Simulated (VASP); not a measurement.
A run of VASP 6.6.1 is set up as follows.

Contents of INCAR:

```
PREC = Accurate
ENCUT = 400
EDIFF = 1E-6
ISMEAR = 0
SIGMA = 0.02
LREAL = F
LASPH = T
NELM = 120
ALGO = Normal
ISIF = 2
LWAVE = F
LCHARG = F
LDIPOL = T
IDIPOL = 3
DIPOL = 0.5 0.5 0.500
GGA = PE
IVDW = 12
NBANDS = 18
GGA_COMPAT = F
NELMDL = -8
```

File KPOINTS:

```
regular mesh
0
Gamma
  9 9 1
```

File POSCAR:

```
PtSe2
1.0
    3.8300000000      0.0000000000      0.0000000000
   -1.9150000000      3.3168772965      0.0000000000
    0.0000000000      0.0000000000     32.0000000000
Pt Se
1 2
Direct
    0.0000000000      0.0000000000      0.5000000000
    0.3333333333      0.6666666667      0.5396093750
    0.6666666667      0.3333333333      0.4603906250
```

Potentials or basis: VASP PAW PBE potentials, release 64 (Pt, Se).

Launch:

```bash
$ cat potpaw_PBE.64/Pt/POTCAR potpaw_PBE.64/Se/POTCAR > POTCAR
$ mpirun -np 1 vasp_std > vasp.out
```

(1) What does it give for the largest force?

(2) What does it give for the band gap on the k mesh?

(3) Estimate the dispersion energy per atom.

## Answers

(1) 0.110 eV/Å.

(2) 1.28 eV (least direct gap 1.29 eV).

(3) -0.281 eV.

Caveat: spin-orbit coupling is left out, which moves the levels of the heavy elements.

The PBE+D3(BJ) single point behind this (3 atoms in its input) took 1.8 min on one MPI rank of Intel Xeon 8481C. The host was shared with other jobs.
